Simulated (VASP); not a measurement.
# Al in VASP: single point with PBEsol

Aim: the single point of Al with PBEsol.

All numbers are computed with VASP 6.6.1; they aren't measurements. Logs are shortened: lines on timing, memory, paths and dates and some standing lists are left out, and cuts for length are marked.

## 1. The cell of the first run

The cell holds a slab with vacuum, 9 atoms: a = 4.917 Å, b = 4.917 Å, c = 21.836 Å, α = 90.00°, β = 90.00°, γ = 120.00°.

## 2. Single point, PBEsol

The input, INCAR:

```
SYSTEM = Al
PREC     = Accurate       ! precision mode
ENCUT    = 400            ! plane-wave cutoff, eV
EDIFF    = 1E-6           ! SCF threshold, eV
ISMEAR   = 1              ! smearing method
SIGMA    = 0.1            ! smearing width, eV
LREAL    = .False.        ! projectors in reciprocal space
LASPH    = .True.         ! aspherical terms in the spheres
NELM     = 120            ! most SCF steps
ALGO     = Normal         ! electronic algorithm
ISIF     = 2              ! what is computed and relaxed
LWAVE    = .False.        ! write WAVECAR
LCHARG   = .True.         ! write CHGCAR
LDIPOL   = .True.       
IDIPOL   = 3            
DIPOL    = 0.5 0.5 0.427
GGA      = PS             ! functional
LELF     = .True.         ! ELF
LVHAR    = .True.       
LVACPOTAV= .True.       
NBANDS   = 24             ! bands
GGA_COMPAT= .False.      
NELMDL   = -8
```

The input, KPOINTS:

```
Automatic mesh
0
Gamma
  9 9 1
  0 0 0
```

The input, POSCAR:

```
Al
1.0
    4.9173767762      0.0000000000      0.0000000000
   -2.4586883881      4.2585732082      0.0000000000
    0.0000000000      0.0000000000     21.8358515658
Al
9
Direct
   -0.0000003333     -0.0000003333      0.3205737124
    0.3333333333      0.6666670000      0.3205737124
    0.6666670000      0.3333333333      0.3205737124
    0.3333333333      0.9997319886      0.4270586509
    0.6669346781      0.6669346781      0.4270586509
   -0.0002680114      0.3333333333      0.4270586509
    0.6666666667      1.0000000000      0.5337196653
    0.0000000000      0.6666666667      0.5337196653
    0.3333333333      0.3333333333      0.5335650628
```

Potentials or basis: VASP PAW PBE potentials, release 64 (Al).

The run is started by

```sh
cat potpaw_PBE.64/Al/POTCAR > POTCAR
mpirun -np 1 vasp_std > vasp.out
```

OUTCAR:

```text
SYSTEM = Al
   PREC = Accurate
   ENCUT = 400
   EDIFF = 1E-6
   ISMEAR = 1
   LREAL = .False.
   LASPH = .True.
   NELM = 120
   ISIF = 2
   GGA = PS
   NELMDL = -8

 ion  position               nearest neighbor table
   1  1.000  1.000  0.321-   2 2.84   3 2.84   2 2.84   3 2.84   3 2.84   2 2.84   5 2.84   4 2.85
                             6 2.85
   2  0.333  0.667  0.321-   1 2.84   3 2.84   3 2.84   1 2.84   1 2.84   3 2.84   4 2.84   6 2.85
                             5 2.85
   3  0.667  0.333  0.321-   1 2.84   2 2.84   2 2.84   1 2.84   1 2.84   2 2.84   6 2.84   4 2.85
                             5 2.85
   4  0.333  1.000  0.427-   5 2.84   6 2.84   5 2.84   6 2.84   6 2.84   5 2.84   2 2.84   1 2.85
                             3 2.85   9 2.85   8 2.85   7 2.85
   5  0.667  0.667  0.427-   4 2.84   6 2.84   4 2.84   6 2.84   6 2.84   4 2.84   1 2.84   2 2.85
                             3 2.85   9 2.85   8 2.85   7 2.85
   6  1.000  0.333  0.427-   5 2.84   4 2.84   5 2.84   4 2.84   4 2.84   5 2.84   3 2.84   1 2.85
                             2 2.85   9 2.85   7 2.85   8 2.85
   7  0.667  0.000  0.534-   8 2.84   8 2.84   8 2.84   9 2.84   9 2.84   9 2.84   6 2.85   5 2.85
                             4 2.85
   8  0.000  0.667  0.534-   7 2.84   7 2.84   7 2.84   9 2.84   9 2.84   9 2.84   5 2.85   4 2.85
                             6 2.85
   9  0.333  0.333  0.534-   7 2.84   8 2.84   8 2.84   8 2.84   7 2.84   7 2.84   6 2.85   4 2.85
                             5 2.85

  LATTYP: Found a hexagonal cell.
 ALAT       =     4.9173767762
 C/A-ratio  =     4.4405488047

  Lattice vectors:

 A1 = (   4.9173767762,   0.0000000000,   0.0000000000)
 A2 = (  -2.4586883881,   4.2585732082,   0.0000000000)
 A3 = (   0.0000000000,   0.0000000000,  21.8358515658)

Analysis of symmetry for initial positions (statically):
=====================================================================
 Subroutine PRICEL returns:
 Original cell was already a primitive cell.

 Routine SETGRP: Setting up the symmetry group for a
 hexagonal supercell.

 Subroutine GETGRP returns: Found  6 space group operations
 (whereof  2 operations were pure point group operations)
 out of a pool of 24 trial point group operations.

The static configuration has the point symmetry C_1h.
 The point group associated with its full space group is C_3v.

Analysis of symmetry for dynamics (positions and initial velocities):
=====================================================================
 Subroutine PRICEL returns:
 Original cell was already a primitive cell.

 Routine SETGRP: Setting up the symmetry group for a
 hexagonal supercell.

 Subroutine GETGRP returns: Found  6 space group operations
 (whereof  2 operations were pure point group operations)
 out of a pool of 24 trial point group operations.

The dynamic configuration has the point symmetry C_1h.
 The point group associated with its full space group is C_3v.

 Subroutine INISYM returns: Found  6 space group operations
 (whereof  2 operations are pure point group operations),
 and found     1 'primitive' translations

----------------------------------------------------------------------------------------

                                     Primitive cell

  volume of cell :     457.2648

  direct lattice vectors                    reciprocal lattice vectors
     4.917376776  0.000000000  0.000000000     0.203360459  0.117410216  0.000000000
    -2.458688388  4.258573208  0.000000000     0.000000000  0.234820432  0.000000000
     0.000000000  0.000000000 21.835851566     0.000000000  0.000000000  0.045796245

  length of vectors
     4.917376776  4.917376776 21.835851566     0.234820432  0.234820432  0.045796245

  position of ions in fractional coordinates (direct lattice)
     0.999999667  0.999999667  0.320573712
     0.333333333  0.666667000  0.320573712
     0.666667000  0.333333333  0.320573712
     0.333333333  0.999731989  0.427058651
     0.666934678  0.666934678  0.427058651
     0.999731989  0.333333333  0.427058651
     0.666666667  0.000000000  0.533719665
     1.000000000  0.666666667  0.533719665
     0.333333333  0.333333333  0.533565063

  ion indices of the primitive-cell ions
   primitive index   ion index
                 1           1
                 2           2
                 3           3
                 4           4
                 5           5
                 6           6
                 7           7
                 8           8
                 9           9

----------------------------------------------------------------------------------------

 KPOINTS: Automatic mesh

Automatic generation of k-mesh.
 Grid dimensions read from file:
 generate k-points for:    9    9    1

 Generating k-lattice:

  Cartesian coordinates                     Fractional coordinates (reciprocal lattice)
     0.022595607  0.013045580  0.000000000     0.111111111 -0.000000000  0.000000000
     0.000000000  0.026091159  0.000000000     0.000000000  0.111111111  0.000000000
     0.000000000  0.000000000  0.045796245     0.000000000  0.000000000  1.000000000

  Length of vectors
     0.026091159  0.026091159  0.045796245

  Shift w.r.t. Gamma in fractional coordinates (k-lattice)
     0.000000000  0.000000000  0.000000000

 Subroutine IBZKPT returns following result:
 ===========================================

 Found     12 irreducible k-points:

 Following reciprocal coordinates:
            Coordinates               Weight
  0.000000  0.000000  0.000000      1.000000
  0.111111  0.000000  0.000000      6.000000
  0.222222  0.000000  0.000000      6.000000
  0.333333  0.000000  0.000000      6.000000
  0.444444  0.000000  0.000000      6.000000
  0.111111  0.111111  0.000000      6.000000
  0.222222  0.111111  0.000000     12.000000
  0.333333  0.111111  0.000000     12.000000
  0.444444  0.111111  0.000000      6.000000
  0.222222  0.222222  0.000000      6.000000
  0.333333  0.222222  0.000000     12.000000
  0.333333  0.333333  0.000000      2.000000
   k-points           NKPTS =     12   k-points in BZ     NKDIM =     12   number of bands    NBANDS=     24
   number of dos      NEDOS =    301   number of ions     NIONS =      9
   total plane-waves  NPLWV = 147456
   dimension x,y,z NGX =    32 NGY =   32 NGZ =  144
   dimension x,y,z NGXF=    64 NGYF=   64 NGZF=  288
   ions per type =               9
   NGX,Y,Z   is equivalent  to a cutoff of  10.82, 10.82, 10.96 a.u.
   NGXF,Y,Z  is equivalent  to a cutoff of  21.64, 21.64, 21.93 a.u.
 SYSTEM =  Al
   PREC   = accura    normal or accurate (medium, high low for compatibility)
   ISTART =      0    job   : 0-new  1-cont  2-samecut
   ICHARG =      2    charge: 1-file 2-atom 10-const
   ISPIN  =      1    spin polarized calculation?
   LNONCOLLINEAR =      F non collinear calculations
   LSORBIT =      F    spin-orbit coupling
   LASPH  =      T    aspherical Exc in radial PAW
   ENCUT  =  400.0 eV  29.40 Ry    5.42 a.u.   8.02  8.02 35.61*2*pi/ulx,y,z
   NELM   =    120;   NELMIN=  2; NELMDL= -8     # of ELM steps
   EDIFF  = 0.1E-05   stopping-criterion for ELM
   LREAL  =      F    real-space projection
   EDIFFG = 0.1E-04   stopping-criterion for IOM
   NSW    =      0    number of steps for IOM
   IBRION =     -1    ionic relax: 0-MD 1-quasi-New 2-CG
   NFREE  =      0    steps in history (QN), initial steepest desc. (CG)
   ISIF   =      2    stress and relaxation
   ISYM   =      2    0-nonsym 1-usesym 2-fastsym
   POTIM  = 0.5000    time-step for ionic-motion
   TEBEG  =    0.0;   TEEND  =   0.0 temperature during run
   PSTRESS=    0.0 pullay stress
   NELECT =      27.0000    total number of electrons
   NUPDOWN=      -1.0000    fix difference up-down
   EMIN   =  10.00;   EMAX   =-10.00  energy-range for DOS
   EFERMI =   0.00;   METHOD = LEGACY
   ISMEAR =     1;   SIGMA  =   0.10  broadening in eV -4-tet -1-fermi 0-gaus
   EFERMI_NEDOS =   21; number of points for ismear=-14 and -15
   IALGO  =     38    algorithm
   IMIX   =      4    mixing-type and parameters
     AMIX     =   0.40;   BMIX     =  1.00
     AMIX_MAG =   1.60;   BMIX_MAG =  1.00
  volume/ion in A,a.u.               =      50.81       342.86
  Fermi-wavevector in a.u.,A,eV,Ry     =   0.637490  1.204682  5.529323  0.406394
  Thomas-Fermi vector in A             =   1.702514
   LORBIT       =      0    0 simple, 1 ext, 2 COOP (PROOUT), +10 PAW based schemes
   GGA     = PS    functional components
   LHFCALC =     F    Hartree Fock is set to
   AEXX    =    0.0000 exact exchange contribution
   IVDW    =     0    specifies the selected vdW correction
   LEPSILON=     F    determine dielectric tensor
   LRPA    =     F    only Hartree local field effects (RPA)
 non-spin polarized calculation
 Methfessel and Paxton  Order N= 1 SIGMA  =   0.10
  energy-cutoff  :      400.00
  volume of cell :      457.26
 maximum number of plane-waves:      8348
   NGX = 17   NGY = 17   NGZ = 71

 dipolmoment           0.000000      0.000000      0.001350 electrons x Angstroem

 number of electron      27.0000000 magnetization

 dipolmoment           0.000000      0.000000     -0.000140 electrons x Angstroem

 Free energy of the ion-electron system (eV)
  ---------------------------------------------------
  ext. energy  EPLUGINS =         0.00000000
  ---------------------------------------------------
  free energy    TOTEN  =       -34.29806128 eV

  energy without entropy =      -34.29340459  energy(sigma->0) =      -34.29650905

 E-fermi :   0.0201     XC(G=0):  -4.1081

 val. band max:        0.0139894992   @ k =   0.3333   0.0000   0.0000
 cond. band min:       0.0539391091   @ k =   0.2222   0.2222   0.0000
 fundamental gap:      0.0399496099
 Fermi energy:         0.0200609848

 k-point     1 :       0.0000    0.0000    0.0000
  band No.  band energies     occupation
      1     -10.6749      2.00000
      2      -8.9818      2.00000
      3      -6.3317      2.00000
      4      -3.2116      2.00000
      5      -2.8312      2.00000
      6      -2.8288      2.00000
[... 16 lines left out ...]
     23       1.9494     -0.00000
     24       2.8973      0.00000

 k-point     2 :       0.1111    0.0000    0.0000
  band No.  band energies     occupation
      1     -10.5745      2.00000
      2      -8.8822      2.00000
      3      -6.2324      2.00000
      4      -4.3997      2.00000
      5      -3.5824      2.00000
      6      -3.5097      2.00000
[... 16 lines left out ...]
     23       2.9292      0.00000
     24       2.9941      0.00000

 k-point     3 :       0.2222    0.0000    0.0000
  band No.  band energies     occupation
      1     -10.2737      2.00000
      2      -8.5837      2.00000
      3      -5.9350      2.00000
      4      -5.8413      2.00000
      5      -4.1997      2.00000
      6      -4.1501      2.00000
[... 16 lines left out ...]
     23       3.2078      0.00000
     24       3.2804      0.00000
[... 190 lines left out ...]
 k-point    11 :       0.3333    0.2222    0.0000
  band No.  band energies     occupation
      1      -8.7797      2.00000
      2      -7.8912      2.00000
      3      -7.1021      2.00000
      4      -7.0087      2.00000
      5      -6.2222      2.00000
      6      -5.3504      2.00000
[... 16 lines left out ...]
     23       3.9740      0.00000
     24       4.7558      0.00000

 k-point    12 :       0.3333    0.3333    0.0000
  band No.  band energies     occupation
      1      -7.9907      2.00000
      2      -7.9907      2.00000
      3      -7.9873      2.00000
      4      -6.3201      2.00000
      5      -6.3201      2.00000
      6      -6.3188      2.00000
[... 16 lines left out ...]
     23       3.9516      0.00000
     24       3.9531      0.00000

------------------------ aborting loop because EDIFF is reached ----------------------------------------

  FORCE on cell =-STRESS in cart. coord.  units (eV):
  Direction    XX          YY          ZZ          XY          YZ          ZX
  --------------------------------------------------------------------------------------
  -------------------------------------------------------------------------------------
  Total       -3.1764383     -3.1764383     -0.2552356      0.0000000      0.0000000     -0.0000000
  in kB      -11.1296951    -11.1296951     -0.8943017      0.0000000      0.0000000     -0.0000000
  external PRESSURE =      -7.7178973 kB  Pullay stress =       0.0000000 kB

 VOLUME and BASIS-vectors are now :
 -----------------------------------------------------------------------------
  energy-cutoff  :      400.00
  volume of cell :      457.26
      direct lattice vectors                 reciprocal lattice vectors
     4.917376776  0.000000000  0.000000000     0.203360459  0.117410216  0.000000000
    -2.458688388  4.258573208  0.000000000     0.000000000  0.234820432  0.000000000
     0.000000000  0.000000000 21.835851566     0.000000000  0.000000000  0.045796245

 POSITION                                       TOTAL-FORCE (eV/Angst)
 -----------------------------------------------------------------------------------
      2.45869      4.25857      7.00000         0.000503      0.000871      0.012585
     -0.00000      2.83905      7.00000         0.000503     -0.000871      0.012585
      2.45869      1.41952      7.00000        -0.001005     -0.000000      0.012585
     -0.81890      4.25743      9.32519        -0.003383      0.005860      0.007915
      1.63978      2.84019      9.32519        -0.003383     -0.005860      0.007915
      4.09650      1.41952      9.32519         0.006767      0.000000      0.007915
      3.27825      0.00000     11.65422         0.000000     -0.000000     -0.022895
     -1.63913      2.83905     11.65422         0.000000      0.000000     -0.022895
      0.81956      1.41952     11.65085         0.000000      0.000000     -0.015712
 -----------------------------------------------------------------------------------
    total drift:                                0.000001      0.000002     -0.000003

  FREE ENERGIE OF THE ION-ELECTRON SYSTEM (eV)
  ---------------------------------------------------
  free  energy   TOTEN  =       -34.2980612849 eV

  energy  without entropy=      -34.2934045929  energy(sigma->0) =      -34.29650905

 vacuum level on the upper side and lower side of the slab         3.907         3.908
```

It took 2.4 min on 1 thread of Intel Xeon 8481C, shared host; peak memory 0.4 GiB.

Results:

```yaml
Free_energy: -34.2981 eV
Largest_force: 0.023 eV/Å
Band_gap_on_the_k_mesh: zero (an odd number of electrons rules out a gap without spin polarisation)
```

Forces in eV/Å, atoms in the order of the input:
```
Al   0.001  0.001  0.013
Al   0.001 -0.001  0.013
Al  -0.001  0.000  0.013
Al  -0.003  0.006  0.008
Al  -0.003 -0.006  0.008
Al   0.007  0.000  0.008
Al   0.000  0.000 -0.023
Al   0.000  0.000 -0.023
Al   0.000  0.000 -0.016
```

Caveat: the PAW data sets were made with another functional, which shifts forces and pressure a little.

The gap in the log of VASP goes by the Fermi energy; the results here count the filled bands.